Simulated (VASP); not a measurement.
# Ti8Al24O (a cell with a defect) in VASP: single point with PBE

Aim: the single point of Ti8Al24O (a cell with a defect) with PBE.

All numbers are computed with VASP 6.6.1; they aren't measurements. Logs are shortened: lines on timing, memory, paths and dates and some standing lists are left out, and cuts for length are marked.

## (1) The cell of the first run

The cell holds a defect, 33 atoms: a = 7.690 Å, b = 7.690 Å, c = 8.624 Å, α = 90.00°, β = 90.00°, γ = 90.00°.

## (2) Single point, PBE

INCAR reads:

```
ALGO     = Normal         # electronic algorithm
EDIFF    = 1E-6           # SCF threshold, eV
ENCUT    = 520            # plane-wave cutoff, eV
GGA      = PE             # functional
ISIF     = 2              # what is computed and relaxed
ISMEAR   = 1              # smearing method
LASPH    = T              # aspherical terms in the spheres
LCHARG   = T              # write CHGCAR
LELF     = T              # ELF
LREAL    = Auto         
LVHAR    = T            
LWAVE    = F              # write WAVECAR
NBANDS   = 109            # bands
NELM     = 80             # most SCF steps
PREC     = Accurate       # precision mode
SIGMA    = 0.1            # smearing width, eV
```

KPOINTS reads:

```
k-points
0
Gamma
  2 2 2
```

POSCAR reads:

```
Ti8Al24O
1.0
    7.6895028900      0.0000000000      0.0000000000
    0.0000000000      7.6895028900      0.0000000000
    0.0000000000      0.0000000000      8.6237151300
Ti Al O
8 24 1
Direct
    0.0043701895      0.0000008807     -0.0005655916
    0.2497541827      0.2501187293      0.4956226986
   -0.0172264296      0.5000011644     -0.0002194108
    0.2497615553      0.7498761669      0.4956081707
    0.4951361465      0.0000059166     -0.0005576972
    0.7497626321      0.2477453976      0.5013904585
    0.5166894552      0.5000072717     -0.0002015445
    0.7497534094      0.7522546115      0.5013742499
    0.0000066465     -0.0000085357      0.4981428641
    0.2497513018      0.2529627107     -0.0151116205
   -0.0051521736      0.2462250232      0.2532520619
    0.2497606634     -0.0000143347      0.7419858609
   -0.0005124682      0.2502760930      0.7483121697
    0.2497560005     -0.0000014365      0.2469095983
   -0.0054669619      0.4999999209      0.4992531765
    0.2497589139      0.7470451195     -0.0151577117
   -0.0051479638      0.7537469317      0.2532181265
    0.2497647853      0.5000083920      0.7330224664
   -0.0005395537      0.7497252044      0.7482948358
    0.2497833243      0.4999737890      0.2782725281
    0.4995112115      0.0000013356      0.4981468765
    0.7497511063      0.2429149640     -0.0010831538
    0.5046652847      0.2462195788      0.2532549410
    0.7497532505      0.0000076053      0.7483118720
    0.5000159432      0.2502790523      0.7483170269
    0.7497663019     -0.0000134491      0.2522151992
    0.5049795844      0.4999906033      0.4992492248
    0.7497485401      0.7570985129     -0.0010981730
    0.5046608411      0.7537600530      0.2532178630
    0.7497528735      0.4999998950      0.7482607721
    0.5000454265      0.7497250116      0.7483023133
    0.7497531536      0.4999821589      0.2513687148
    0.2497379157      0.4999897669      0.0643045431
```

Potentials or basis: VASP PAW PBE potentials, release 64 (Ti_sv, Al, O).

Run with:

```console
cat potpaw_PBE.64/Ti_sv/POTCAR potpaw_PBE.64/Al/POTCAR potpaw_PBE.64/O/POTCAR > POTCAR
mpirun -np 1 vasp_std > vasp.out
```

OUTCAR:

```text
EDIFF = 1E-6
   ENCUT = 520
   GGA = PE
   ISIF = 2
   ISMEAR = 1
   LASPH = T
   LREAL = Auto
   NELM = 80
   PREC = Accurate

 ion  position               nearest neighbor table
   1  0.004  0.000  0.999-  28 2.71  22 2.71  10 2.71  16 2.71  14 2.85  17 2.89  11 2.90  13 2.90
                            19 2.90  12 2.91  24 2.92  26 2.93
   2  0.250  0.250  0.496-  20 2.68  21 2.72   9 2.72  27 2.75  15 2.75  18 2.81  11 2.87  23 2.87
                            12 2.87  14 2.88  13 2.91  25 2.91
   3  0.983  0.500  1.000-  33 2.13  22 2.67  28 2.67  10 2.80  16 2.80  30 2.81  32 2.81  13 2.90
                            19 2.90  17 2.93  11 2.93  18 3.08
   4  0.250  0.750  0.496-  20 2.68   9 2.72  21 2.72  27 2.75  15 2.75  18 2.81  29 2.87  17 2.87
                            12 2.87  14 2.88  31 2.91  19 2.91
   5  0.495  0.000  0.999-  28 2.71  22 2.71  16 2.71  10 2.71  14 2.85  29 2.89  23 2.89  25 2.90
                            31 2.90  12 2.91  24 2.92  26 2.93
   6  0.750  0.248  0.501-  15 2.70  27 2.70  21 2.71   9 2.71  11 2.85  23 2.85  24 2.86  13 2.87
                            25 2.87  26 2.87  30 2.88  32 2.90
   7  0.517  0.500  1.000-  33 2.13  28 2.67  22 2.67  16 2.80  10 2.80  30 2.81  32 2.81  25 2.90
                            31 2.90  29 2.93  23 2.93  18 3.08
   8  0.750  0.752  0.501-  15 2.70  27 2.70  21 2.71   9 2.71  29 2.85  17 2.85  24 2.86  19 2.87
                            31 2.87  26 2.87  30 2.88  32 2.90
   9  0.000  1.000  0.498-   8 2.71   6 2.71   4 2.72   2 2.72  11 2.84  17 2.84  12 2.85  26 2.86
                            19 2.89  24 2.89  13 2.89  14 2.90
  10  0.250  0.253  0.985-  33 2.02   5 2.71   1 2.71   7 2.80   3 2.80  25 2.80  13 2.80  12 2.86
                            18 2.89  14 2.98  11 3.03  23 3.03  20 3.16
  11  0.995  0.246  0.253-  26 2.67  32 2.71  14 2.73  20 2.77   9 2.84   6 2.85   2 2.87  15 2.88
                            22 2.89   1 2.90   3 2.93  10 3.03
  12  0.250  1.000  0.742-  31 2.72  25 2.72  19 2.72  13 2.72  21 2.85   9 2.85  16 2.86  10 2.86
                             4 2.87   2 2.87   5 2.91   1 2.91
  13  0.999  0.250  0.748-  30 2.72  24 2.72  18 2.72  12 2.72  10 2.80   6 2.87  15 2.88   9 2.89
                            22 2.89   1 2.90   3 2.90   2 2.91
  14  0.250  1.000  0.247-  23 2.73  11 2.73  29 2.73  17 2.73   5 2.85   1 2.85   4 2.88   2 2.88
                             9 2.90  21 2.90  10 2.98  16 2.98
  15  0.995  0.500  0.499-   6 2.70   8 2.70  20 2.74   2 2.75   4 2.75  18 2.81  32 2.85  30 2.86
                            19 2.88  13 2.88  11 2.88  17 2.88
  16  0.250  0.747  0.985-  33 2.02   5 2.71   1 2.71   7 2.80   3 2.80  31 2.80  19 2.80  12 2.86
                            18 2.89  14 2.98  29 3.03  17 3.03  20 3.16
  17  0.995  0.754  0.253-  26 2.67  32 2.71  14 2.73  20 2.77   9 2.84   8 2.85   4 2.87  15 2.88
                            28 2.89   1 2.89   3 2.93  16 3.03
  18  0.250  0.500  0.733-  25 2.72  31 2.72  13 2.72  19 2.72   4 2.81   2 2.81  27 2.81  15 2.81
                            16 2.89  10 2.89   7 3.08   3 3.08
  19  0.999  0.750  0.748-  30 2.72  24 2.72  18 2.72  12 2.72  16 2.80   8 2.87  15 2.88   9 2.89
                            28 2.89   1 2.90   3 2.90   4 2.91
  20  0.250  0.500  0.278-  33 1.85   2 2.68   4 2.68  27 2.74  15 2.74  23 2.77  29 2.77  11 2.77
                            17 2.77  10 3.16  16 3.16
  21  0.500  0.000  0.498-   8 2.71   6 2.71   2 2.72   4 2.72  23 2.84  29 2.84  12 2.85  26 2.86
                            24 2.89  31 2.89  25 2.89  14 2.90
  22  0.750  0.243  0.999-   3 2.67   7 2.67   5 2.71   1 2.71  24 2.86  26 2.87  25 2.89  13 2.89
                            23 2.89  11 2.89  30 2.93  32 2.94
  23  0.505  0.246  0.253-  26 2.67  32 2.71  14 2.73  20 2.77  21 2.84   6 2.85   2 2.87  27 2.88
                            22 2.89   5 2.89   7 2.93  10 3.03
  24  0.750  0.000  0.748-  19 2.72  31 2.72  13 2.72  25 2.72  28 2.86  22 2.86   6 2.86   8 2.86
                            21 2.89   9 2.89   1 2.92   5 2.92
  25  0.500  0.250  0.748-  30 2.72  24 2.72  18 2.72  12 2.72  10 2.80   6 2.87  27 2.88  21 2.89
                            22 2.89   5 2.90   7 2.90   2 2.91
  26  0.750  1.000  0.252-  11 2.67  17 2.67  29 2.67  23 2.67   9 2.86  21 2.86   8 2.87   6 2.87
                            28 2.87  22 2.87   1 2.93   5 2.93
  27  0.505  0.500  0.499-   6 2.70   8 2.70  20 2.74   2 2.75   4 2.75  18 2.81  32 2.85  30 2.86
                            25 2.88  31 2.88  23 2.88  29 2.88
  28  0.750  0.757  0.999-   3 2.67   7 2.67   5 2.71   1 2.71  24 2.86  26 2.87  31 2.89  19 2.89
                            29 2.89  17 2.89  30 2.93  32 2.94
  29  0.505  0.754  0.253-  26 2.67  32 2.71  14 2.73  20 2.77  21 2.84   8 2.85   4 2.87  27 2.88
                            28 2.89   5 2.89   7 2.93  16 3.03
  30  0.750  0.500  0.748-  31 2.72  19 2.72  25 2.72  13 2.72   3 2.81   7 2.81  27 2.86  15 2.86
                             6 2.88   8 2.88  28 2.93  22 2.93
  31  0.500  0.750  0.748-  30 2.72  24 2.72  18 2.72  12 2.72  16 2.80   8 2.87  27 2.88  21 2.89
                            28 2.89   5 2.90   7 2.90   4 2.91
  32  0.750  0.500  0.251-  23 2.71  11 2.71  17 2.71  29 2.71   3 2.81   7 2.81  27 2.85  15 2.85
                             6 2.90   8 2.90  22 2.94  28 2.94
  33  0.250  0.500  0.064-  20 1.85  10 2.02  16 2.02   7 2.13   3 2.13

  LATTYP: Found a simple tetragonal cell.
 ALAT       =     7.6895028900
 C/A-ratio  =     1.1214918901

  Lattice vectors:

 A1 = (   7.6895028900,   0.0000000000,   0.0000000000)
 A2 = (   0.0000000000,   7.6895028900,   0.0000000000)
 A3 = (   0.0000000000,   0.0000000000,   8.6237151300)

Analysis of symmetry for initial positions (statically):
[... 137 lines left out ...]
 Subroutine IBZKPT returns following result:
 ===========================================

 Found      8 irreducible k-points:

 Following reciprocal coordinates:
            Coordinates               Weight
  0.000000  0.000000  0.000000      1.000000
  0.500000  0.000000  0.000000      1.000000
  0.000000  0.500000  0.000000      1.000000
  0.500000  0.500000  0.000000      1.000000
  0.000000  0.000000  0.500000      1.000000
  0.500000  0.000000  0.500000      1.000000
  0.000000  0.500000  0.500000      1.000000
  0.500000  0.500000  0.500000      1.000000
   k-points           NKPTS =      8   k-points in BZ     NKDIM =      8   number of bands    NBANDS=    109
   number of dos      NEDOS =    301   number of ions     NIONS =     33
   total plane-waves  NPLWV = 230400
   dimension x,y,z NGX =    60 NGY =   60 NGZ =   64
   dimension x,y,z NGXF=   120 NGYF=  120 NGZF=  128
   ions per type =               8  24   1
   NGX,Y,Z   is equivalent  to a cutoff of  12.97, 12.97, 12.34 a.u.
   NGXF,Y,Z  is equivalent  to a cutoff of  25.94, 25.94, 24.68 a.u.
 SYSTEM =  unknown system
   PREC   = accura    normal or accurate (medium, high low for compatibility)
   ISTART =      0    job   : 0-new  1-cont  2-samecut
   ICHARG =      2    charge: 1-file 2-atom 10-const
   ISPIN  =      1    spin polarized calculation?
   LNONCOLLINEAR =      F non collinear calculations
   LSORBIT =      F    spin-orbit coupling
   LASPH  =      T    aspherical Exc in radial PAW
   ENCUT  =  520.0 eV  38.22 Ry    6.18 a.u.  14.30 14.30 16.03*2*pi/ulx,y,z
   NELM   =     80;   NELMIN=  2; NELMDL= -5     # of ELM steps
   EDIFF  = 0.1E-05   stopping-criterion for ELM
   LREAL  =      T    real-space projection
   EDIFFG = 0.1E-04   stopping-criterion for IOM
   NSW    =      0    number of steps for IOM
   IBRION =     -1    ionic relax: 0-MD 1-quasi-New 2-CG
   NFREE  =      0    steps in history (QN), initial steepest desc. (CG)
   ISIF   =      2    stress and relaxation
   ISYM   =      2    0-nonsym 1-usesym 2-fastsym
   POTIM  = 0.5000    time-step for ionic-motion
   TEBEG  =    0.0;   TEEND  =   0.0 temperature during run
   PSTRESS=    0.0 pullay stress
   NELECT =     174.0000    total number of electrons
   NUPDOWN=      -1.0000    fix difference up-down
   EMIN   =  10.00;   EMAX   =-10.00  energy-range for DOS
   EFERMI =   0.00;   METHOD = LEGACY
   ISMEAR =     1;   SIGMA  =   0.10  broadening in eV -4-tet -1-fermi 0-gaus
   EFERMI_NEDOS =   21; number of points for ismear=-14 and -15
   IALGO  =     38    algorithm
   IMIX   =      4    mixing-type and parameters
     AMIX     =   0.40;   BMIX     =  1.00
     AMIX_MAG =   1.60;   BMIX_MAG =  1.00
  volume/ion in A,a.u.               =      15.45       104.27
  Fermi-wavevector in a.u.,A,eV,Ry     =   1.144004  2.161854 17.806564  1.308746
  Thomas-Fermi vector in A             =   2.280698
   LORBIT       =      0    0 simple, 1 ext, 2 COOP (PROOUT), +10 PAW based schemes
   GGA     = PE    functional components
   LHFCALC =     F    Hartree Fock is set to
   AEXX    =    0.0000 exact exchange contribution
   IVDW    =     0    specifies the selected vdW correction
   LEPSILON=     F    determine dielectric tensor
   LRPA    =     F    only Hartree local field effects (RPA)
 non-spin polarized calculation
 Methfessel and Paxton  Order N= 1 SIGMA  =   0.10
  energy-cutoff  :      520.00
  volume of cell :      509.91
 maximum number of plane-waves:     13800
 NGX is ok and might be reduce to    60

 number of electron     174.0000033 magnetization

 Free energy of the ion-electron system (eV)
  ---------------------------------------------------
  ext. energy  EPLUGINS =         0.00000000
  ---------------------------------------------------
  free energy    TOTEN  =      -172.31474786 eV

  energy without entropy =     -172.31784641  energy(sigma->0) =     -172.31578071

 E-fermi :   8.4557     XC(G=0): -10.7848

 val. band max:        8.3974865815   @ k =   0.0000   0.5000   0.0000
 cond. band min:       8.4583006085   @ k =   0.0000   0.5000   0.5000
 fundamental gap:      0.0608140270
 Fermi energy:         8.4557013436

 k-point     1 :       0.0000    0.0000    0.0000
  band No.  band energies     occupation
      1     -48.3630      2.00000
      2     -48.3610      2.00000
      3     -48.1467      2.00000
      4     -48.1455      2.00000
      5     -48.1055      2.00000
      6     -48.1042      2.00000
[... 805 lines left out ...]
     98       9.9403     -0.00000
     99       9.9644     -0.00000
 [bands above 99 left out]

------------------------ aborting loop because EDIFF is reached ----------------------------------------

  FORCE on cell =-STRESS in cart. coord.  units (eV):
  Direction    XX          YY          ZZ          XY          YZ          ZX
  --------------------------------------------------------------------------------------
  -------------------------------------------------------------------------------------
  Total        5.3168547      1.3295451      9.4875833      0.0015372     -0.0009493      0.0048325
  in kB       16.7060757      4.1775604     29.8109115      0.0048301     -0.0029827      0.0151841
  external PRESSURE =      16.8981825 kB  Pullay stress =       0.0000000 kB

 VOLUME and BASIS-vectors are now :
 -----------------------------------------------------------------------------
  energy-cutoff  :      520.00
  volume of cell :      509.91
      direct lattice vectors                 reciprocal lattice vectors
     7.689502890  0.000000000  0.000000000     0.130047418  0.000000000  0.000000000
     0.000000000  7.689502890  0.000000000     0.000000000  0.130047418  0.000000000
     0.000000000  0.000000000  8.623715130     0.000000000  0.000000000  0.115959303

 POSITION                                       TOTAL-FORCE (eV/Angst)
 -----------------------------------------------------------------------------------
      0.03360      0.00001      8.61884        -0.004244      0.000012     -0.000831
      1.92049      1.92329      4.27411         0.001835     -0.003297     -0.000497
      7.55704      3.84476      8.62182        -0.003014      0.000194     -0.002371
      1.92054      5.76617      4.27398         0.001389      0.003071      0.000374
      3.80735      0.00005      8.61891         0.005206      0.000992     -0.005734
      5.76530      1.90504      4.32385         0.002105     -0.002433     -0.001474
[... 25 lines left out ...]
      5.76523      3.84461      2.16773        -0.000264      0.000119     -0.003573
      1.92036      3.84467      0.55454        -0.001280     -0.000031     -0.000611
 -----------------------------------------------------------------------------------
    total drift:                                0.008026     -0.000328      0.003261

  FREE ENERGIE OF THE ION-ELECTRON SYSTEM (eV)
  ---------------------------------------------------
  free  energy   TOTEN  =      -172.3147478617 eV

  energy  without entropy=     -172.3178464120  energy(sigma->0) =     -172.31578071
```

Wall time 32 min (1 thread of AMD EPYC (Zen 3), shared host); peak memory 0.64 GiB.

Results:

* Free energy: -172.3147 eV
* Pressure: 1.7 GPa
* Largest force: 0.012 eV/Å
* Band gap on the k mesh: zero (bands 87 and 88 overlap by 0.71 eV)

Forces on the atoms (eV/Å):
```
Ti  -0.004  0.000 -0.001
Ti   0.002 -0.003  0.000
Ti  -0.003  0.000 -0.002
Ti   0.001  0.003  0.000
Ti   0.005  0.001 -0.006
Ti   0.002 -0.002 -0.001
Ti   0.011 -0.001 -0.005
Ti   0.002  0.001 -0.004
Al   0.002  0.000  0.001
Al  -0.002  0.001 -0.001
Al   0.001  0.002  0.000
Al  -0.004  0.001  0.003
Al   0.001 -0.001 -0.001
Al   0.000  0.000  0.006
Al  -0.004  0.000  0.000
Al  -0.002 -0.002  0.000
Al   0.001 -0.002  0.001
Al  -0.001  0.001  0.002
Al   0.002  0.001 -0.001
Al  -0.001  0.001  0.011
Al  -0.003  0.000  0.001
Al  -0.003  0.001  0.000
Al  -0.001  0.001  0.001
Al   0.000  0.000  0.002
Al  -0.001 -0.001 -0.001
Al   0.000  0.000 -0.004
Al   0.005  0.000  0.003
Al  -0.002 -0.002  0.000
Al  -0.001  0.000  0.002
Al   0.000  0.000  0.000
Al  -0.002  0.001 -0.001
Al   0.000  0.000 -0.004
O   -0.001  0.000 -0.001
```

Levels at points of the mesh, in eV from the Fermi level:
```
           k point  band 83  band 84  band 85  band 86  band 87  band 88  band 89  band 90  band 91  band 92
(0.00, 0.00, 0.00)    -0.46    -0.26    -0.22     0.06     0.07     0.13     0.18     0.57     0.58     0.63
(0.50, 0.00, 0.00)    -0.91    -0.78    -0.59    -0.49    -0.11    -0.09     0.43     0.61     0.71     0.71
(0.00, 0.50, 0.00)    -0.80    -0.79    -0.50    -0.48    -0.40    -0.08    -0.06     0.62     0.62     0.77
(0.50, 0.50, 0.00)    -0.43    -0.39    -0.34    -0.23     0.03     0.10     0.16     0.19     0.21     0.86
(0.00, 0.00, 0.50)    -0.38    -0.34     0.04     0.32     0.33     0.37     0.40     0.63     0.66     0.70
(0.50, 0.00, 0.50)    -0.51    -0.47    -0.41    -0.35    -0.31     0.04     0.09     0.09     0.62     0.65
(0.00, 0.50, 0.50)    -0.46    -0.44    -0.37    -0.31    -0.24     0.00     0.07     0.12     0.20     0.65
(0.50, 0.50, 0.50)    -0.57    -0.46    -0.42    -0.42    -0.39    -0.38    -0.36     0.09     0.17     1.19
```

Caveat: the k points lie up to 0.41 Å⁻¹ apart, too coarse for converged energies and pressures of a metal.

The gap in the log of VASP goes by the Fermi energy; the results here count the filled bands.